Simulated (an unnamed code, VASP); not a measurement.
# One calculation of BN, two programs

```xyz
2
Lattice="2.3010 0.0000 0.0000 -1.1505 1.9927 0.0000 0.0000 0.0000 28.0000" Properties=species:S:1:pos:R:3 pbc="T T T"
B     0.0000    1.3285   14.2855
N     1.1505    0.6642   13.7145
```

Alike in both runs: task single point; functional LDA; k mesh 12 × 12 × 1; occupations gaussian, width 0.02 eV; no spin polarisation.

|  | VASP | unnamed code |
| --- | --- | --- |
| version | VASP 6.6.1 | unnamed code |
| potentials or method | VASP PAW LDA potentials, release 64 (B, N), cutoff 520 eV | scalar-relativistic, plane waves, PAW |
| valence electrons in the cell | 8 | 8 |

VASP gave:

- gap on the k mesh at the Fermi level (eV): none
- rms of the force components (eV/Å): 4.663

**Question.** What did the unnamed code give for the same quantities?

**Answer.** gap on the k mesh at the Fermi level (eV): none; rms of the force components (eV/Å): 4.692.

LDA's correlation is that of Perdew and Zunger in VASP and of Perdew and Wang (1992) in the unnamed code. Atom by atom the forces differ by 0.028 eV/Å (rms over components). A gap of «none» marks a metal or a gap that the smearing closes.

Run times:

|  | VASP | unnamed code |
| --- | --- | --- |
| wall time | not given | 1.8 s |
| run on | 1 core | 1 thread |
| processor | Intel Xeon Platinum 8375C (Ice Lake) | Intel Xeon 6975P-C (Granite Rapids) |
| launch command | `mpirun -np 1 vasp_std > vasp.out` | `dft run input.yaml --threads 1 --pin off --max-ram 3072MiB --backend cpu --events-out ev --progress --plain --runs-dir out` |

Each time is that of a single run on a shared host, so it is rough. A run may also have computed things that aren't shown. The unnamed code was a development build.
